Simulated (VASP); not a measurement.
# N (P6_3/mmc) in VASP: notebook

Runs on N. Level: PBEsol. Tasks: single point.

All numbers are computed with VASP 6.6.1; they aren't measurements. Logs are shortened: lines on timing, memory, paths and dates and some standing lists are left out, and cuts for length are marked.

**1. The cell of the first run**

Symmetry: P6_3/mmc, No. 194, hexagonal system. Conventional cell: a = 4.367 Å, b = 4.367 Å, c = 7.422 Å, α = 90.00°, β = 90.00°, γ = 120.00°. N (site symmetry 3m) has 1 N at 1.10 Å within 1.5 Å.

**2. Single point, PBEsol**

Input file INCAR:

```
SYSTEM = N
ALGO = Normal
EDIFF = 1E-7
ENCUT = 520
GGA = PS
ISIF = 2
ISMEAR = 0
LASPH = .True.
LCHARG = .False.
LREAL = .False.
LWAVE = .False.
NBANDS = 18
NELM = 60
PREC = Accurate
SIGMA = 0.02
```

Input file KPOINTS:

```
k-points
0
Gamma
  6 6 4
  0 0 0
```

Input file POSCAR:

```
N
1.0
    4.3671061469      0.0000000000      0.0000000000
   -2.1835530735      3.7820248642      0.0000000000
    0.0000000000      0.0000000000      7.4218857133
N
4
Direct
    0.3333333333      0.6666666667      0.3241073548
    0.3333333333      0.6666666667      0.1758926452
    0.6666666667      0.3333333333      0.8241073548
    0.6666666667      0.3333333333      0.6758926452
```

Potentials or basis: VASP PAW PBE potentials, release 64 (N).

On the command line:

```
> cat potpaw_PBE.64/N/POTCAR > POTCAR
> mpirun -np 1 vasp_std > vasp.out
```

OUTCAR:

```text
SYSTEM = N
   EDIFF = 1E-7
   ENCUT = 520
   GGA = PS
   ISIF = 2
   ISMEAR = 0
   LASPH = .True.
   LREAL = .False.
   NELM = 60
   PREC = Accurate

 ion  position               nearest neighbor table
   1  0.333  0.667  0.324-   2 1.10
   2  0.333  0.667  0.176-   1 1.10
   3  0.667  0.333  0.824-   4 1.10
   4  0.667  0.333  0.676-   3 1.10

  LATTYP: Found a hexagonal cell.
 ALAT       =     4.3671061469
 C/A-ratio  =     1.6994974392

  Lattice vectors:

 A1 = (   4.3671061469,   0.0000000000,   0.0000000000)
 A2 = (  -2.1835530735,   3.7820248642,   0.0000000000)
 A3 = (   0.0000000000,   0.0000000000,   7.4218857133)

Analysis of symmetry for initial positions (statically):
=====================================================================
 Subroutine PRICEL returns:
 Original cell was already a primitive cell.

 Routine SETGRP: Setting up the symmetry group for a
 hexagonal supercell.

 Subroutine GETGRP returns: Found 24 space group operations
 (whereof 12 operations were pure point group operations)
 out of a pool of 24 trial point group operations.

The static configuration has the point symmetry D_3d.
 The point group associated with its full space group is D_6h.

Analysis of symmetry for dynamics (positions and initial velocities):
=====================================================================
 Subroutine PRICEL returns:
 Original cell was already a primitive cell.

 Routine SETGRP: Setting up the symmetry group for a
 hexagonal supercell.

 Subroutine GETGRP returns: Found 24 space group operations
 (whereof 12 operations were pure point group operations)
 out of a pool of 24 trial point group operations.

The dynamic configuration has the point symmetry D_3d.
 The point group associated with its full space group is D_6h.

 Subroutine INISYM returns: Found 24 space group operations
 (whereof 12 operations are pure point group operations),
 and found     1 'primitive' translations

----------------------------------------------------------------------------------------

                                     Primitive cell

  volume of cell :     122.5836

  direct lattice vectors                    reciprocal lattice vectors
     4.367106147  0.000000000  0.000000000     0.228984588  0.132204313  0.000000000
    -2.183553074  3.782024864  0.000000000     0.000000000  0.264408627  0.000000000
     0.000000000  0.000000000  7.421885713     0.000000000  0.000000000  0.134736648

  length of vectors
     4.367106147  4.367106147  7.421885713     0.264408627  0.264408627  0.134736648

  position of ions in fractional coordinates (direct lattice)
     0.333333333  0.666666667  0.324107355
     0.333333333  0.666666667  0.175892645
     0.666666667  0.333333333  0.824107355
     0.666666667  0.333333333  0.675892645

  ion indices of the primitive-cell ions
   primitive index   ion index
                 1           1
                 2           2
                 3           3
                 4           4

----------------------------------------------------------------------------------------

 KPOINTS: k-points

Automatic generation of k-mesh.
 Grid dimensions read from file:
 generate k-points for:    6    6    4

 Generating k-lattice:

  Cartesian coordinates                     Fractional coordinates (reciprocal lattice)
     0.038164098  0.022034052  0.000000000     0.166666667  0.000000000  0.000000000
     0.000000000  0.044068104  0.000000000     0.000000000  0.166666667  0.000000000
     0.000000000  0.000000000  0.033684162     0.000000000  0.000000000  0.250000000

  Length of vectors
     0.044068104  0.044068104  0.033684162

  Shift w.r.t. Gamma in fractional coordinates (k-lattice)
     0.000000000  0.000000000  0.000000000

 Subroutine IBZKPT returns following result:
 ===========================================

 Found     21 irreducible k-points:

 Following reciprocal coordinates:
            Coordinates               Weight
  0.000000  0.000000  0.000000      1.000000
  0.166667  0.000000  0.000000      6.000000
  0.333333  0.000000  0.000000      6.000000
  0.500000  0.000000  0.000000      3.000000
  0.166667  0.166667  0.000000      6.000000
  0.333333  0.166667  0.000000     12.000000
[... 13 lines left out ...]
  0.333333  0.166667  0.500000     12.000000
  0.333333  0.333333  0.500000      2.000000
   k-points           NKPTS =     21   k-points in BZ     NKDIM =     21   number of bands    NBANDS=     18
   number of dos      NEDOS =    301   number of ions     NIONS =      4
   total plane-waves  NPLWV =  57344
   dimension x,y,z NGX =    32 NGY =   32 NGZ =   56
   dimension x,y,z NGXF=    64 NGYF=   64 NGZF=  112
   ions per type =               4
   NGX,Y,Z   is equivalent  to a cutoff of  12.18, 12.18, 12.54 a.u.
   NGXF,Y,Z  is equivalent  to a cutoff of  24.36, 24.36, 25.09 a.u.
 SYSTEM =  N
   PREC   = accura    normal or accurate (medium, high low for compatibility)
   ISTART =      0    job   : 0-new  1-cont  2-samecut
   ICHARG =      2    charge: 1-file 2-atom 10-const
   ISPIN  =      1    spin polarized calculation?
   LNONCOLLINEAR =      F non collinear calculations
   LSORBIT =      F    spin-orbit coupling
   LASPH  =      T    aspherical Exc in radial PAW
   ENCUT  =  520.0 eV  38.22 Ry    6.18 a.u.   8.12  8.12 13.80*2*pi/ulx,y,z
   NELM   =     60;   NELMIN=  2; NELMDL= -5     # of ELM steps
   EDIFF  = 0.1E-06   stopping-criterion for ELM
   LREAL  =      F    real-space projection
   EDIFFG = 0.1E-05   stopping-criterion for IOM
   NSW    =      0    number of steps for IOM
   IBRION =     -1    ionic relax: 0-MD 1-quasi-New 2-CG
   NFREE  =      0    steps in history (QN), initial steepest desc. (CG)
   ISIF   =      2    stress and relaxation
   ISYM   =      2    0-nonsym 1-usesym 2-fastsym
   POTIM  = 0.5000    time-step for ionic-motion
   TEBEG  =    0.0;   TEEND  =   0.0 temperature during run
   PSTRESS=    0.0 pullay stress
   NELECT =      20.0000    total number of electrons
   NUPDOWN=      -1.0000    fix difference up-down
   EMIN   =  10.00;   EMAX   =-10.00  energy-range for DOS
   EFERMI =   0.00;   METHOD = LEGACY
   ISMEAR =     0;   SIGMA  =   0.02  broadening in eV -4-tet -1-fermi 0-gaus
   EFERMI_NEDOS =   21; number of points for ismear=-14 and -15
   IALGO  =     38    algorithm
   IMIX   =      4    mixing-type and parameters
     AMIX     =   0.40;   BMIX     =  1.00
     AMIX_MAG =   1.60;   BMIX_MAG =  1.00
  volume/ion in A,a.u.               =      30.65       206.81
  Fermi-wavevector in a.u.,A,eV,Ry     =   0.894556  1.690465 10.887788  0.800230
  Thomas-Fermi vector in A             =   2.016776
   LORBIT       =      0    0 simple, 1 ext, 2 COOP (PROOUT), +10 PAW based schemes
   GGA     = PS    functional components
   LHFCALC =     F    Hartree Fock is set to
   AEXX    =    0.0000 exact exchange contribution
   IVDW    =     0    specifies the selected vdW correction
   LEPSILON=     F    determine dielectric tensor
   LRPA    =     F    only Hartree local field effects (RPA)
 non-spin polarized calculation
 Gauss-broadening in eV      SIGMA  =   0.02
  energy-cutoff  :      520.00
  volume of cell :      122.58
 maximum number of plane-waves:      3322
   NGX = 17   NGY = 17   NGZ = 27

 number of electron      20.0000003 magnetization

 Free energy of the ion-electron system (eV)
  ---------------------------------------------------
  ext. energy  EPLUGINS =         0.00000000
  ---------------------------------------------------
  free energy    TOTEN  =       -34.12484235 eV

  energy without entropy =      -34.12484235  energy(sigma->0) =      -34.12484235

 E-fermi :  -7.1500     XC(G=0):  -5.2842

 val. band max:       -7.2866875740   @ k =   0.0000   0.0000   0.0000
 cond. band min:       0.0694507855   @ k =   0.3333   0.3333   0.0000
 fundamental gap:      7.3561383594
 Fermi energy:        -7.1500135511

 k-point     1 :       0.0000    0.0000    0.0000
  band No.  band energies     occupation
      1     -25.7811      2.00000
      2     -25.7689      2.00000
      3     -11.0545      2.00000
      4     -10.5844      2.00000
      5      -9.0385      2.00000
      6      -9.0385      2.00000
[... 10 lines left out ...]
     17       4.7604      0.00000
     18       8.8760      0.00000

 k-point     2 :       0.1667    0.0000    0.0000
  band No.  band energies     occupation
      1     -25.7782      2.00000
      2     -25.7676      2.00000
      3     -11.0172      2.00000
      4     -10.6028      2.00000
      5      -9.0866      2.00000
      6      -9.0549      2.00000
[... 10 lines left out ...]
     17       5.1796      0.00000
     18       7.4650      0.00000

 k-point     3 :       0.3333    0.0000    0.0000
  band No.  band energies     occupation
      1     -25.7726      2.00000
      2     -25.7658      2.00000
      3     -10.9255      2.00000
      4     -10.6557      2.00000
      5      -9.1902      2.00000
      6      -9.1326      2.00000
[... 10 lines left out ...]
     17       5.9303      0.00000
     18       6.1844      0.00000

 k-point     4 :       0.5000    0.0000    0.0000
  band No.  band energies     occupation
      1     -25.7692      2.00000
      2     -25.7654      2.00000
      3     -10.8567      2.00000
      4     -10.7051      2.00000
      5      -9.2399      2.00000
      6      -9.1720      2.00000
[... 312 lines left out ...]
      4     -10.8110      2.00000
      5      -9.1130      2.00000
      6      -9.1130      2.00000
[... 10 lines left out ...]
     17       6.7497      0.00000
     18       6.7497      0.00000

 k-point    20 :       0.3333    0.1667    0.5000
  band No.  band energies     occupation
      1     -25.7673      2.00000
      2     -25.7673      2.00000
      3     -10.7902      2.00000
      4     -10.7902      2.00000
      5      -9.1625      2.00000
      6      -9.1625      2.00000
[... 10 lines left out ...]
     17       5.6546      0.00000
     18       5.6546      0.00000

 k-point    21 :       0.3333    0.3333    0.5000
  band No.  band energies     occupation
      1     -25.7664      2.00000
      2     -25.7664      2.00000
      3     -10.7832      2.00000
      4     -10.7832      2.00000
      5      -9.1380      2.00000
      6      -9.1380      2.00000
[... 10 lines left out ...]
     17       5.1240      0.00000
     18       5.1240      0.00000

------------------------ aborting loop because EDIFF is reached ----------------------------------------

  FORCE on cell =-STRESS in cart. coord.  units (eV):
  Direction    XX          YY          ZZ          XY          YZ          ZX
  --------------------------------------------------------------------------------------
  -------------------------------------------------------------------------------------
  Total       -0.0769515     -0.0769515      3.9377659      0.0000000      0.0000000      0.0000000
  in kB       -1.0057621     -1.0057621     51.4669090      0.0000000      0.0000000      0.0000000
  external PRESSURE =      16.4851283 kB  Pullay stress =       0.0000000 kB

 VOLUME and BASIS-vectors are now :
 -----------------------------------------------------------------------------
  energy-cutoff  :      520.00
  volume of cell :      122.58
      direct lattice vectors                 reciprocal lattice vectors
     4.367106147  0.000000000  0.000000000     0.228984588  0.132204313  0.000000000
    -2.183553074  3.782024864  0.000000000     0.000000000  0.264408627  0.000000000
     0.000000000  0.000000000  7.421885713     0.000000000  0.000000000  0.134736648

 POSITION                                       TOTAL-FORCE (eV/Angst)
 -----------------------------------------------------------------------------------
     -0.00000      2.52135      2.40549        -0.000000     -0.000000      1.871068
     -0.00000      2.52135      1.30546        -0.000000      0.000000     -1.871068
      2.18355      1.26067      6.11643         0.000000     -0.000000      1.871068
      2.18355      1.26067      5.01640         0.000000     -0.000000     -1.871068
 -----------------------------------------------------------------------------------
    total drift:                               -0.000000      0.000000     -0.000000

  FREE ENERGIE OF THE ION-ELECTRON SYSTEM (eV)
  ---------------------------------------------------
  free  energy   TOTEN  =       -34.1248423503 eV

  energy  without entropy=      -34.1248423503  energy(sigma->0) =      -34.12484235
```

Run time: 22 s. Hardware: 1 thread of AMD EPYC 9R45 (Zen 5), shared host; peak memory 0.19 GiB.

Results:

```
Free energy            : -34.1248 eV
Pressure               : 1.6 GPa
Largest force          : 1.871 eV/Å
Band gap on the k mesh : 7.36 eV (least direct gap 7.56 eV)
```

Forces on the atoms (eV/Å):
```
N    0.000  0.000  1.871
N    0.000  0.000 -1.871
N    0.000  0.000  1.871
N    0.000  0.000 -1.871
```

Stress tensor (GPa, compression positive):
```
-0.10  0.00  0.00
 0.00 -0.10  0.00
 0.00  0.00  5.15
```

Caveat: the standard files for N, O and F lose accuracy on very short bonds; the stress differs along the axes, from -0 to 5 GPa; this functional lacks dispersion, which holds the molecules together, so the pressure and a relaxed volume are unreliable; the PAW data sets were made with another functional, which shifts forces and pressure a little.

**3. Single point, PBEsol**

Input file INCAR:

```
  ALGO = Normal
  EDIFF = 1E-6
  ENCUT = 520
  GGA = PS
  ISIF = 2
  ISMEAR = 0
  LASPH = True
  LCHARG = True
  LELF = True
  LREAL = False
  LVHAR = True
  LWAVE = False
  NBANDS = 18
  NELM = 60
  PREC = Accurate
  SIGMA = 0.02
```

Input file KPOINTS:

```
k-points
0
Gamma
  6 6 4
```

Edit POSCAR of step 2 so:

```diff
@@ -3,3 +3,3 @@
     4.3671061469      0.0000000000      0.0000000000
-   -2.1835530735      3.7820248642      0.0000000000
+   -2.1835530734      3.7820248642      0.0000000000
     0.0000000000      0.0000000000      7.4218857133
```

Potentials or basis: VASP PAW PBE potentials, release 64 (N).

On the command line:

```
> cat potpaw_PBE.64/N/POTCAR > POTCAR
> mpirun -np 1 vasp_std > vasp.out
```

Run time: 22 s. Hardware: 1 thread of AMD EPYC 9R45 (Zen 5), shared host; peak memory 0.19 GiB.

Results (log left out):

```yaml
Free_energy: -34.1248 eV
Pressure: 1.6 GPa
Largest_force: 1.871 eV/Å
Band_gap_on_the_k_mesh: 7.36 eV (least direct gap 7.56 eV)
```

Forces in eV/Å, atoms in the order of the input:
```
N    0.000  0.000  1.871
N    0.000  0.000 -1.871
N    0.000  0.000  1.871
N    0.000  0.000 -1.871
```

Stress tensor (GPa, compression positive):
```
-0.10  0.00  0.00
 0.00 -0.10  0.00
 0.00  0.00  5.15
```

Levels at points of the mesh, in eV from the valence-band top:
```tsv
k point	band 8	band 9	band 10	band 11	band 12	band 13
(0.00, 0.00, 0.00)	-1.69	-0.75	0.00	7.93	7.93	8.27
(0.50, 0.00, 0.00)	-1.71	-0.38	-0.14	7.42	7.71	7.95
(0.00, 0.00, 0.50)	-1.72	-0.35	-0.35	8.09	8.09	8.09
(0.50, 0.00, 0.50)	-1.76	-0.28	-0.28	7.68	7.68	8.01
```

Caveat: the standard files for N, O and F lose accuracy on very short bonds; the stress differs along the axes, from -0 to 5 GPa; this functional lacks dispersion, which holds the molecules together, so the pressure and a relaxed volume are unreliable; the PAW data sets were made with another functional, which shifts forces and pressure a little.

[end of part 1 of 2]
